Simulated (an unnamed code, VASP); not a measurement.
**One calculation of GaH, two programs**

```
CELL_PARAMETERS angstrom
0.00000 2.92654 2.92654
2.92654 0.00000 2.92654
2.92654 2.92654 0.00000
ATOMIC_POSITIONS crystal
Ga 0.50000 0.50000 0.50000
Ga 0.75000 0.75000 0.75000
H 0.00000 0.00000 0.00000
H 0.25000 0.25000 0.25000
```

Change from the starting cell: species swapped into the NaIn type (Fd-3m, No. 227).

Alike in both runs: functional PBE; k mesh 4 × 4 × 4; occupations gaussian, width 0.15 eV; no spin polarisation.

The unnamed code relaxed the structure, and its values are those at the end. VASP's run is a single point on that final structure, the one shown.

|  | VASP | unnamed code |
| --- | --- | --- |
| version | VASP 6.6.1 | unnamed code |
| potentials or method | VASP PAW PBE potentials, release 64 (Ga_d, H) | scalar-relativistic, plane waves, PAW |
| plane-wave cutoff (eV) | 500 | 420 |
| valence electrons in the cell | 28 | 28 |

|  | VASP | unnamed code | unnamed code less VASP |
| --- | --- | --- | --- |
| gap on the k mesh at the Fermi level (eV) | none | none | - |
| pressure (GPa) | -0.2 | -0.2 | -0.01 |

A gap of «none» marks a metal or a gap that the smearing closes. The functional is the same, so the differences come from potentials, cutoffs and numerics.

The k mesh is coarse, so the values compare programs but aren't converged.

How long it took:

|  | unnamed code | VASP |
| --- | --- | --- |
| wall time | 3.8 s | not given |
| run on | 1 thread | 1 core |
| processor | Arm Neoverse V1 | Intel Xeon 8259CL |
| launch command | `dft run input.yaml --threads 1 --pin off --max-ram 2560MiB --backend cpu --events-out ev --progress --plain --runs-dir out` | `mpirun -np 1 vasp_std > vasp.out` |

Each time is that of a single run on a shared host, so it is rough. The unnamed code's time covers its whole relaxation, of 5 steps. The unnamed code was a development build.
